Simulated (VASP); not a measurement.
# CdO5 (P6/mmm) in VASP: single point with PBE

Aim: the single point of CdO5 with PBE.

Program: VASP 6.6.1. These are calculated values, not measurements. Logs are shortened: lines on timing, memory, paths and dates and some standing lists are left out, and cuts for length are marked.

### 1 The cell of the first run

It takes space group P6/mmm (No. 191, hexagonal). The conventional cell has a = 4.931 Å, b = 4.931 Å, c = 2.925 Å, α = 90.00°, β = 90.00°, γ = 120.00°. Within 3.3 Å of Cd (site symmetry 6/mmm) lie 18 O at 2.47 to 3.20 Å and 2 Cd at 2.93 Å. O (site symmetry -6m2) has 6 O at 2.04 Å within 2.7 Å. O (site symmetry mmm) has 8 O at 2.04 to 2.47 Å and 2 Cd at 2.47 Å within 2.7 Å.

The cell was generated, and may not be a known phase.

### 2 Single point, PBE

File INCAR:

```
PREC = Accurate
ENCUT = 600
EDIFF = 1E-6
ISMEAR = 0
SIGMA = 0.2
LREAL = F
LASPH = T
NELM = 120
ALGO = Normal
ISIF = 2
LWAVE = F
LCHARG = F
GGA = PE
NBANDS = 30
GGA_COMPAT = F
```

File KPOINTS:

```
regular mesh
0
Gamma
  4 4 4
```

File POSCAR:

```
CdO5
1.0
    4.9308347173      0.0000000031      0.0000000000
   -2.4654173614      4.2702281255      0.0000000000
    0.0000000000      0.0000000000      2.9252058629
Cd O
1 5
Direct
    0.0000000000      0.0000000000      0.5000000000
    0.3333333333      0.6666666667      0.0000000000
    0.6666666667      0.3333333333      0.0000000000
    0.5000000000      0.0000000000      0.5000000000
    0.0000000000      0.5000000000      0.5000000000
    0.5000000000      0.5000000000      0.5000000000
```

Potentials or basis: VASP PAW PBE potentials, release 64 (Cd, O).

Run with:

```console
cat potpaw_PBE.64/Cd/POTCAR potpaw_PBE.64/O/POTCAR > POTCAR
mpirun -np 1 vasp_std > vasp.out
```

OUTCAR:

```text
PREC = Accurate
   ENCUT = 600
   EDIFF = 1E-6
   ISMEAR = 0
   LREAL = F
   LASPH = T
   NELM = 120
   ISIF = 2
   GGA = PE

 ion  position               nearest neighbor table
   1  0.000  0.000  0.500-   6 2.47   6 2.47   4 2.47   4 2.47   5 2.47   5 2.47
   2  0.333  0.667  0.000-
   3  0.667  0.333  0.000-
   4  0.500  0.000  0.500-   1 2.47   1 2.47
   5  0.000  0.500  0.500-   1 2.47   1 2.47
   6  0.500  0.500  0.500-   1 2.47   1 2.47

  LATTYP: Found a hexagonal cell.
 ALAT       =     4.9308347173
 C/A-ratio  =     0.5932476002

  Lattice vectors:

 A1 = (   4.9308347173,   0.0000000031,   0.0000000000)
 A2 = (  -2.4654173614,   4.2702281255,   0.0000000000)
 A3 = (   0.0000000000,   0.0000000000,   2.9252058629)

Analysis of symmetry for initial positions (statically):
=====================================================================
 Subroutine PRICEL returns:
 Original cell was already a primitive cell.

 Routine SETGRP: Setting up the symmetry group for a
 hexagonal supercell.

 Subroutine GETGRP returns: Found 24 space group operations
 (whereof 24 operations were pure point group operations)
 out of a pool of 24 trial point group operations.

The static configuration has the point symmetry D_6h.

Analysis of symmetry for dynamics (positions and initial velocities):
=====================================================================
 Subroutine PRICEL returns:
 Original cell was already a primitive cell.

 Routine SETGRP: Setting up the symmetry group for a
 hexagonal supercell.

 Subroutine GETGRP returns: Found 24 space group operations
 (whereof 24 operations were pure point group operations)
 out of a pool of 24 trial point group operations.

The dynamic configuration has the point symmetry D_6h.

 Subroutine INISYM returns: Found 24 space group operations
 (whereof 24 operations are pure point group operations),
 and found     1 'primitive' translations

----------------------------------------------------------------------------------------

                                     Primitive cell

  volume of cell :      61.5925

  direct lattice vectors                    reciprocal lattice vectors
     4.930834717  0.000000003  0.000000000     0.202805419  0.117089763  0.000000000
    -2.465417361  4.270228126  0.000000000    -0.000000000  0.234179526  0.000000000
     0.000000000  0.000000000  2.925205863     0.000000000  0.000000000  0.341856282

  length of vectors
     4.930834717  4.930834717  2.925205863     0.234179526  0.234179526  0.341856282

  position of ions in fractional coordinates (direct lattice)
     0.000000000  0.000000000  0.500000000
     0.333333333  0.666666667  0.000000000
     0.666666667  0.333333333  0.000000000
     0.500000000  1.000000000  0.500000000
     0.000000000  0.500000000  0.500000000
     0.500000000  0.500000000  0.500000000

  ion indices of the primitive-cell ions
   primitive index   ion index
                 1           1
                 2           2
                 3           3
                 4           4
                 5           5
                 6           6

----------------------------------------------------------------------------------------

 KPOINTS: regular mesh

Automatic generation of k-mesh.
 Grid dimensions read from file:
 generate k-points for:    4    4    4

 Generating k-lattice:

  Cartesian coordinates                     Fractional coordinates (reciprocal lattice)
     0.050701355  0.029272441  0.000000000     0.250000000  0.000000000  0.000000000
    -0.000000000  0.058544882  0.000000000    -0.000000000  0.250000000  0.000000000
     0.000000000  0.000000000  0.085464070     0.000000000  0.000000000  0.250000000

  Length of vectors
     0.058544882  0.058544882  0.085464070

  Shift w.r.t. Gamma in fractional coordinates (k-lattice)
     0.000000000  0.000000000  0.000000000

 Subroutine IBZKPT returns following result:
 ===========================================

 Found     12 irreducible k-points:

 Following reciprocal coordinates:
            Coordinates               Weight
  0.000000  0.000000  0.000000      1.000000
  0.250000  0.000000  0.000000      6.000000
  0.500000  0.000000  0.000000      3.000000
  0.250000  0.250000  0.000000      6.000000
  0.000000  0.000000  0.250000      2.000000
  0.250000  0.000000  0.250000     12.000000
  0.500000  0.000000  0.250000      6.000000
  0.250000  0.250000  0.250000     12.000000
  0.000000  0.000000  0.500000      1.000000
  0.250000  0.000000  0.500000      6.000000
  0.500000  0.000000  0.500000      3.000000
  0.250000  0.250000  0.500000      6.000000
   k-points           NKPTS =     12   k-points in BZ     NKDIM =     12   number of bands    NBANDS=     30
   number of dos      NEDOS =    301   number of ions     NIONS =      6
   total plane-waves  NPLWV =  38400
   dimension x,y,z NGX =    40 NGY =   40 NGZ =   24
   dimension x,y,z NGXF=    80 NGYF=   80 NGZF=   48
   ions per type =               1   5
   NGX,Y,Z   is equivalent  to a cutoff of  13.49, 13.49, 13.64 a.u.
   NGXF,Y,Z  is equivalent  to a cutoff of  26.97, 26.97, 27.28 a.u.
 SYSTEM =  unknown system
   PREC   = accura    normal or accurate (medium, high low for compatibility)
   ISTART =      0    job   : 0-new  1-cont  2-samecut
   ICHARG =      2    charge: 1-file 2-atom 10-const
   ISPIN  =      1    spin polarized calculation?
   LNONCOLLINEAR =      F non collinear calculations
   LSORBIT =      F    spin-orbit coupling
   LASPH  =      T    aspherical Exc in radial PAW
   ENCUT  =  600.0 eV  44.10 Ry    6.64 a.u.   9.85  9.85  5.84*2*pi/ulx,y,z
   NELM   =    120;   NELMIN=  2; NELMDL= -5     # of ELM steps
   EDIFF  = 0.1E-05   stopping-criterion for ELM
   LREAL  =      F    real-space projection
   EDIFFG = 0.1E-04   stopping-criterion for IOM
   NSW    =      0    number of steps for IOM
   IBRION =     -1    ionic relax: 0-MD 1-quasi-New 2-CG
   NFREE  =      0    steps in history (QN), initial steepest desc. (CG)
   ISIF   =      2    stress and relaxation
   ISYM   =      2    0-nonsym 1-usesym 2-fastsym
   POTIM  = 0.5000    time-step for ionic-motion
   TEBEG  =    0.0;   TEEND  =   0.0 temperature during run
   PSTRESS=    0.0 pullay stress
   NELECT =      42.0000    total number of electrons
   NUPDOWN=      -1.0000    fix difference up-down
   EMIN   =  10.00;   EMAX   =-10.00  energy-range for DOS
   EFERMI =   0.00;   METHOD = LEGACY
   ISMEAR =     0;   SIGMA  =   0.20  broadening in eV -4-tet -1-fermi 0-gaus
   EFERMI_NEDOS =   21; number of points for ismear=-14 and -15
   IALGO  =     38    algorithm
   IMIX   =      4    mixing-type and parameters
     AMIX     =   0.40;   BMIX     =  1.00
     AMIX_MAG =   1.60;   BMIX_MAG =  1.00
  volume/ion in A,a.u.               =      10.27        69.27
  Fermi-wavevector in a.u.,A,eV,Ry     =   1.440949  2.722999 28.250239  2.076334
  Thomas-Fermi vector in A             =   2.559636
   LORBIT       =      0    0 simple, 1 ext, 2 COOP (PROOUT), +10 PAW based schemes
   GGA     = PE    functional components
   LHFCALC =     F    Hartree Fock is set to
   AEXX    =    0.0000 exact exchange contribution
   IVDW    =     0    specifies the selected vdW correction
   LEPSILON=     F    determine dielectric tensor
   LRPA    =     F    only Hartree local field effects (RPA)
 non-spin polarized calculation
 Gauss-broadening in eV      SIGMA  =   0.20
  energy-cutoff  :      600.00
  volume of cell :       61.59
 maximum number of plane-waves:      2072
 NGX is ok and might be reduce to    40

 number of electron      41.9999994 magnetization

 Free energy of the ion-electron system (eV)
  ---------------------------------------------------
  ext. energy  EPLUGINS =         0.00000000
  ---------------------------------------------------
  free energy    TOTEN  =       -18.37931074 eV

  energy without entropy =      -18.33588286  energy(sigma->0) =      -18.35759680

 E-fermi :   2.4334     XC(G=0): -11.4285

 val. band max:        2.3026778847   @ k =   0.2500   0.0000   0.2500
 cond. band min:       2.5179644040   @ k =   0.2500   0.0000   0.0000
 fundamental gap:      0.2152865194
 Fermi energy:         2.4333804954

 k-point     1 :       0.0000    0.0000    0.0000
  band No.  band energies     occupation
      1     -18.6808      2.00000
      2     -15.5640      2.00000
      3     -14.9322      2.00000
      4     -14.9322      2.00000
      5     -12.0599      2.00000
      6      -6.5669      2.00000
[... 22 lines left out ...]
     29      17.7778      0.00000
     30      18.1066      0.00000

 k-point     2 :       0.2500    0.0000    0.0000
  band No.  band energies     occupation
      1     -18.4512      2.00000
      2     -16.5201      2.00000
      3     -14.9210      2.00000
      4     -13.9874      2.00000
      5     -12.2230      2.00000
      6      -6.5928      2.00000
[... 22 lines left out ...]
     29      17.4698      0.00000
     30      18.2611      0.00000

 k-point     3 :       0.5000    0.0000    0.0000
  band No.  band energies     occupation
      1     -18.0354      2.00000
      2     -17.2714      2.00000
      3     -14.9097      2.00000
      4     -13.3029      2.00000
      5     -12.5164      2.00000
      6      -6.6237      2.00000
[... 22 lines left out ...]
     29      16.9992      0.00000
     30      18.1748      0.00000

 k-point     4 :       0.2500    0.2500    0.0000
  band No.  band energies     occupation
      1     -18.0454      2.00000
      2     -17.2503      2.00000
      3     -14.9424      2.00000
      4     -13.2648      2.00000
      5     -12.5331      2.00000
      6      -6.6203      2.00000
[... 22 lines left out ...]
     29      17.0060      0.00000
     30      18.6255      0.00000

 k-point     5 :       0.0000    0.0000    0.2500
  band No.  band energies     occupation
      1     -17.9857      2.00000
      2     -15.2601      2.00000
      3     -14.7013      2.00000
      4     -14.7013      2.00000
      5     -13.4769      2.00000
      6      -5.8564      2.00000
[... 22 lines left out ...]
     29      12.2623      0.00000
     30      18.8150      0.00000

 k-point     6 :       0.2500    0.0000    0.2500
  band No.  band energies     occupation
      1     -17.7696      2.00000
      2     -16.0252      2.00000
      3     -14.6878      2.00000
      4     -14.1094      2.00000
      5     -13.4762      2.00000
      6      -5.9333      2.00000
[... 22 lines left out ...]
     29      12.2497      0.00000
     30      17.9740      0.00000

 k-point     7 :       0.5000    0.0000    0.2500
  band No.  band energies     occupation
      1     -17.3813      2.00000
      2     -16.6855      2.00000
      3     -14.6742      2.00000
      4     -13.7735      2.00000
      5     -13.4981      2.00000
      6      -6.0390      2.00000
[... 22 lines left out ...]
     29      11.9052      0.00000
     30      18.3962      0.00000

 k-point     8 :       0.2500    0.2500    0.2500
  band No.  band energies     occupation
      1     -17.3909      2.00000
      2     -16.6655      2.00000
      3     -14.7044      2.00000
      4     -13.7435      2.00000
      5     -13.5093      2.00000
      6      -6.0058      2.00000
[... 22 lines left out ...]
     29      12.0432      0.00000
     30      18.2669      0.00000

 k-point     9 :       0.0000    0.0000    0.5000
  band No.  band energies     occupation
      1     -16.2617      2.00000
      2     -15.8064      2.00000
      3     -14.9125      2.00000
      4     -14.4478      2.00000
      5     -14.4478      2.00000
      6      -5.9860      2.00000
[... 22 lines left out ...]
     29      13.8755      0.00000
     30      15.9422      0.00000

 k-point    10 :       0.2500    0.0000    0.5000
  band No.  band energies     occupation
      1     -16.0561      2.00000
      2     -15.7039      2.00000
      3     -15.0374      2.00000
      4     -14.7342      2.00000
      5     -14.4312      2.00000
      6      -6.0357      2.00000
[... 22 lines left out ...]
     29      14.4089      0.00000
     30      14.4330      0.00000

 k-point    11 :       0.5000    0.0000    0.5000
  band No.  band energies     occupation
      1     -15.6902      2.00000
      2     -15.5321      2.00000
      3     -15.2316      2.00000
      4     -15.1761      2.00000
      5     -14.4144      2.00000
      6      -6.0831      2.00000
[... 22 lines left out ...]
     29      14.5593      0.00000
     30      14.6967      0.00000

 k-point    12 :       0.2500    0.2500    0.5000
  band No.  band energies     occupation
      1     -15.7090      2.00000
      2     -15.5312      2.00000
      3     -15.2327      2.00000
      4     -15.1328      2.00000
      5     -14.4417      2.00000
      6      -6.0363      2.00000
[... 22 lines left out ...]
     29      14.1694      0.00000
     30      14.6797      0.00000

------------------------ aborting loop because EDIFF is reached ----------------------------------------

  FORCE on cell =-STRESS in cart. coord.  units (eV):
  Direction    XX          YY          ZZ          XY          YZ          ZX
  --------------------------------------------------------------------------------------
  -------------------------------------------------------------------------------------
  Total        0.2037496      0.2037496     -0.1107158     -0.0000000     -0.0000000     -0.0000000
  in kB        5.3000436      5.3000436     -2.8799988     -0.0000000     -0.0000000     -0.0000000
  external PRESSURE =       2.5733628 kB  Pullay stress =       0.0000000 kB

 VOLUME and BASIS-vectors are now :
 -----------------------------------------------------------------------------
  energy-cutoff  :      600.00
  volume of cell :       61.59
      direct lattice vectors                 reciprocal lattice vectors
     4.930834717  0.000000003  0.000000000     0.202805419  0.117089763  0.000000000
    -2.465417361  4.270228126  0.000000000    -0.000000000  0.234179526  0.000000000
     0.000000000  0.000000000  2.925205863     0.000000000  0.000000000  0.341856282

 POSITION                                       TOTAL-FORCE (eV/Angst)
 -----------------------------------------------------------------------------------
      0.00000      0.00000      1.46260         0.000000      0.000000      0.000000
     -0.00000      2.84682      0.00000         0.000000     -0.000000      0.000000
      2.46542      1.42341      0.00000        -0.000000      0.000000      0.000000
      2.46542      0.00000      1.46260         0.000000      0.000000      0.000000
     -1.23271      2.13511      1.46260         0.000000      0.000000      0.000000
      1.23271      2.13511      1.46260        -0.000000      0.000000      0.000000
 -----------------------------------------------------------------------------------
    total drift:                               -0.000000     -0.000000     -0.000000

  FREE ENERGIE OF THE ION-ELECTRON SYSTEM (eV)
  ---------------------------------------------------
  free  energy   TOTEN  =       -18.3793107353 eV

  energy  without entropy=      -18.3358828649  energy(sigma->0) =      -18.35759680
```

Run time: 23 s. Hardware: 1 thread of Intel Xeon 8481C, shared host; peak memory 0.19 GiB.

What came out:

* Free energy: -18.3793 eV
* Pressure: 0.3 GPa
* Band gap on the k mesh: zero (bands 21 and 22 overlap by 1.76 eV)

Caveat: the k points lie up to 0.54 Å⁻¹ apart, too coarse for converged energies and pressures of a metal.

The gap in the log of VASP goes by the Fermi energy; the results here count the filled bands.